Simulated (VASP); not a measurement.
# InGaP2 (R3m) in VASP: further runs

InGaP2 is run at these levels: r2SCAN; tasks: single point, relaxation of cell and atoms.

All numbers are computed with VASP 6.6.1; they aren't measurements. Logs are shortened: lines on timing, memory, paths and dates and some standing lists are left out, and cuts for length are marked.

### Step 1. The cell of the first run

It takes space group R3m (No. 160, trigonal). Conventional cell: a = 4.015 Å, b = 4.015 Å, c = 19.755 Å, α = 90.00°, β = 90.00°, γ = 120.00°. Within 3.1 Å of Ga (site symmetry 3m) lie 4 P at 2.35 to 2.43 Å. In (site symmetry 3m) has 4 P at 2.50 to 2.55 Å within 3.3 Å. Within 3.2 Å of P (site symmetry 3m) lie 3 Ga at 2.43 Å and 1 In at 2.55 Å. P (site symmetry 3m) has 1 Ga at 2.35 Å and 3 In at 2.50 Å within 3.1 Å.

### Step 2. Single point, r2SCAN

The input, POSCAR:

```
InGaP2
1.0
    2.0074138167      1.1589809075      6.5849266155
   -2.0074138167      1.1589809075      6.5849266155
    0.0000000000     -2.3179618149      6.5849266155
Ga In P
1 1 2
Direct
    0.9997784342     -0.0002215658     -0.0002215658
    0.4994195306      0.4994195306      0.4994195306
    0.3701245331      0.3701245331      0.3701245331
    0.8806775022      0.8806775022      0.8806775022
```

The input, INCAR.step1:

```
ALGO = Normal ; EDIFF = 1E-4
ENCUT = 520 ; GGA = PE
ISMEAR = -1 ; LASPH = T
LCHARG = F ; LREAL = F
LWAVE = T ; NBANDS = 26
NELM = 100 ; PREC = Accurate
SIGMA = 0.02
```

The input, INCAR.step2:

```
ALGO = Normal ; EDIFF = 1E-6
ENCUT = 520 ; ISIF = 2
ISMEAR = -1 ; ISTART = 1
LASPH = T ; LCHARG = F
LMIXTAU = T ; LREAL = F
LWAVE = F ; METAGGA = R2SCAN
NBANDS = 26 ; NELM = 100
PREC = Accurate ; SIGMA = 0.02
```

The input, KPOINTS:

```
k-points
0
Gamma
  6 6 6
```

Potentials or basis: VASP PAW PBE potentials, release 64 (Ga_d, In_d, P).

Run with:

```sh
cat potpaw_PBE.64/Ga_d/POTCAR potpaw_PBE.64/In_d/POTCAR potpaw_PBE.64/P/POTCAR > POTCAR
cp INCAR.step1 INCAR
mpirun -np 1 vasp_std > vasp.out
cp INCAR.step2 INCAR
mpirun -np 1 vasp_std > vasp.out
```

OUTCAR:

```text
EDIFF = 1E-6
   ENCUT = 520
   ISIF = 2
   ISMEAR = -1
   ISTART = 1
   LASPH = T
   LREAL = F
   METAGGA = R2SCAN
   NELM = 100
   PREC = Accurate

 ion  position               nearest neighbor table
   1  1.000  1.000  1.000-   4 2.35   3 2.43   3 2.43   3 2.43
   2  0.499  0.499  0.499-   4 2.50   4 2.50   4 2.50   3 2.55
   3  0.370  0.370  0.370-   1 2.43   1 2.43   1 2.43   2 2.55
   4  0.881  0.881  0.881-   1 2.35   2 2.50   2 2.50   2 2.50

  LATTYP: Found a trigonal (rhomboedric) cell.
 ALAT       =     6.9809888631
 COS(alpha) =     0.8346249748

  Lattice vectors:

 A1 = (   2.0074138167,   1.1589809075,   6.5849266155)
 A2 = (  -2.0074138167,   1.1589809075,   6.5849266155)
 A3 = (   0.0000000000,  -2.3179618149,   6.5849266155)

Analysis of symmetry for initial positions (statically):
=====================================================================
 Subroutine PRICEL returns:
 Original cell was already a primitive cell.

 Routine SETGRP: Setting up the symmetry group for a
 trigonal (rhombohedral) supercell.

 Subroutine GETGRP returns: Found  6 space group operations
 (whereof  6 operations were pure point group operations)
 out of a pool of 12 trial point group operations.

The static configuration has the point symmetry C_3v.

Analysis of symmetry for dynamics (positions and initial velocities):
=====================================================================
 Subroutine PRICEL returns:
 Original cell was already a primitive cell.

 Routine SETGRP: Setting up the symmetry group for a
 trigonal (rhombohedral) supercell.

 Subroutine GETGRP returns: Found  6 space group operations
 (whereof  6 operations were pure point group operations)
 out of a pool of 12 trial point group operations.

The dynamic configuration has the point symmetry C_3v.

 Subroutine INISYM returns: Found  6 space group operations
 (whereof  6 operations are pure point group operations),
 and found     1 'primitive' translations

----------------------------------------------------------------------------------------

                                     Primitive cell

  volume of cell :      91.9211

  direct lattice vectors                    reciprocal lattice vectors
     2.007413817  1.158980907  6.584926615     0.249076696  0.143804497  0.050620660
    -2.007413817  1.158980907  6.584926615    -0.249076696  0.143804497  0.050620660
     0.000000000 -2.317961815  6.584926615     0.000000000 -0.287608994  0.050620660

  length of vectors
     6.980988863  6.980988863  6.980988863     0.292029767  0.292029767  0.292029767

[... 87 lines left out ...]
   NSW    =      0    number of steps for IOM
   IBRION =     -1    ionic relax: 0-MD 1-quasi-New 2-CG
   NFREE  =      0    steps in history (QN), initial steepest desc. (CG)
   ISIF   =      2    stress and relaxation
   ISYM   =      2    0-nonsym 1-usesym 2-fastsym
   POTIM  = 0.5000    time-step for ionic-motion
   TEBEG  =    0.0;   TEEND  =   0.0 temperature during run
   PSTRESS=    0.0 pullay stress
   NELECT =      36.0000    total number of electrons
   NUPDOWN=      -1.0000    fix difference up-down
   EMIN   =  10.00;   EMAX   =-10.00  energy-range for DOS
   EFERMI =   0.00;   METHOD = LEGACY
   ISMEAR =    -1;   SIGMA  =   0.02  broadening in eV -4-tet -1-fermi 0-gaus
   EFERMI_NEDOS =   21; number of points for ismear=-14 and -15
   IALGO  =     38    algorithm
   IMIX   =      4    mixing-type and parameters
     AMIX     =   0.40;   BMIX     =  1.00
     AMIX_MAG =   1.60;   BMIX_MAG =  1.00
  volume/ion in A,a.u.               =      22.98       155.08
  Fermi-wavevector in a.u.,A,eV,Ry     =   1.197762  2.263442 19.519379  1.434634
  Thomas-Fermi vector in A             =   2.333668
   LORBIT       =      0    0 simple, 1 ext, 2 COOP (PROOUT), +10 PAW based schemes
   METAGGA = R2SCAN    functional components
   LHFCALC =     F    Hartree Fock is set to
   AEXX    =    0.0000 exact exchange contribution
   IVDW    =     0    specifies the selected vdW correction
   LEPSILON=     F    determine dielectric tensor
   LRPA    =     F    only Hartree local field effects (RPA)
 non-spin polarized calculation
  energy-cutoff  :      520.00
  volume of cell :       91.92
 maximum number of plane-waves:      2497
 NGX is ok and might be reduce to    54
   NGX = 25   NGY = 25   NGZ = 25

 number of electron      35.9999997 magnetization

 Free energy of the ion-electron system (eV)
  ---------------------------------------------------
  ext. energy  EPLUGINS =         0.00000000
  ---------------------------------------------------
  free energy    TOTEN  =       -53.58469855 eV

  energy without entropy =      -53.58469855  energy(sigma->0) =      -53.58469855

 E-fermi :   5.2019     XC(G=0): -10.1323

 val. band max:        4.7629444690   @ k =   0.0000   0.0000   0.0000
 cond. band min:       5.8324411750   @ k =   0.0000   0.0000   0.0000
 fundamental gap:      1.0694967060
 Fermi energy:         5.2019468277

 k-point     1 :       0.0000    0.0000    0.0000
  band No.  band energies     occupation
      1     -10.4697      2.00000
      2     -10.3975      2.00000
      3     -10.3975      2.00000
      4     -10.3234      2.00000
      5     -10.3234      2.00000
      6      -9.9905      2.00000
[... 685 lines left out ...]
     25      12.8496      0.00000
     26      13.2385      0.00000

 [... further k-points ...]

------------------------ aborting loop because EDIFF is reached ----------------------------------------

  FORCE on cell =-STRESS in cart. coord.  units (eV):
  Direction    XX          YY          ZZ          XY          YZ          ZX
  --------------------------------------------------------------------------------------
  -------------------------------------------------------------------------------------
  Total       -0.0470641     -0.0470641     -0.0622831      0.0000000     -0.0000000      0.0000000
  in kB       -0.8203226     -0.8203226     -1.0855893      0.0000000     -0.0000000      0.0000000
  external PRESSURE =      -0.9087448 kB  Pullay stress =       0.0000000 kB

 VOLUME and BASIS-vectors are now :
 -----------------------------------------------------------------------------
  energy-cutoff  :      520.00
  volume of cell :       91.92
      direct lattice vectors                 reciprocal lattice vectors
     2.007413817  1.158980907  6.584926615     0.249076696  0.143804497  0.050620660
    -2.007413817  1.158980907  6.584926615    -0.249076696  0.143804497  0.050620660
     0.000000000 -2.317961815  6.584926615     0.000000000 -0.287608994  0.050620660

 POSITION                                       TOTAL-FORCE (eV/Angst)
 -----------------------------------------------------------------------------------
      0.00000      0.00000     19.75040         0.000000     -0.000000     -0.006475
      0.00000      0.00000      9.86592         0.000000      0.000000      0.005628
      0.00000      0.00000      7.31173         0.000000      0.000000      0.009760
      0.00000      0.00000     17.39759         0.000000     -0.000000     -0.008914
 -----------------------------------------------------------------------------------
    total drift:                               -0.000000      0.000000     -0.001701

  FREE ENERGIE OF THE ION-ELECTRON SYSTEM (eV)
  ---------------------------------------------------
  free  energy   TOTEN  =       -53.5846985526 eV

  energy  without entropy=      -53.5846985526  energy(sigma->0) =      -53.58469855
```

OUTCAR.step1:

```text
EDIFF = 1E-4
   ENCUT = 520
   GGA = PE
   ISMEAR = -1
   LASPH = T
[... 924 lines left out ...]
      0.00000      0.00000     19.75040         0.000000      0.000000      0.046145
      0.00000      0.00000      9.86592         0.000000     -0.000000     -0.031292
      0.00000      0.00000      7.31173         0.000000      0.000000      0.006451
      0.00000      0.00000     17.39759         0.000000     -0.000000     -0.021304
 -----------------------------------------------------------------------------------
    total drift:                               -0.000000      0.000000     -0.000751

  FREE ENERGIE OF THE ION-ELECTRON SYSTEM (eV)
  ---------------------------------------------------
  free  energy   TOTEN  =       -17.3602584703 eV

  energy  without entropy=      -17.3602584698  energy(sigma->0) =      -17.36025847
```

It took 8.6 min on 1 thread of Intel Xeon 6975P-C (Granite Rapids), shared host; peak memory 0.46 GiB.

What came out:

```
Free energy            : -53.5847 eV
Pressure               : -0.1 GPa
Largest force          : 0.010 eV/Å
Band gap on the k mesh : 1.07 eV
```

Forces in eV/Å, atoms in the order of the input:
```
Ga   0.000  0.000 -0.006
In   0.000  0.000  0.006
P    0.000  0.000  0.010
P    0.000  0.000 -0.009
```

Levels at points of the mesh, in eV from the valence-band top:
```tsv
k point	band 16	band 17	band 18	band 19	band 20	band 21
(0.00, 0.00, 0.00)	-0.21	0.00	0.00	1.07	2.11	4.10
(0.50, 0.00, 0.00)	-3.07	-2.31	-1.71	2.25	3.19	4.75
(0.50, 0.50, 0.00)	-2.69	-1.21	-1.08	1.57	1.92	2.31
(0.50, 0.50, 0.50)	-1.05	-0.39	-0.39	1.54	2.85	4.60
```

Caveat: the PAW data sets were made with another functional, which shifts forces and pressure a little; spin-orbit coupling is left out, which moves the levels of the heavy elements. A k mesh can miss the band edges.

[end of part 1 of 2]
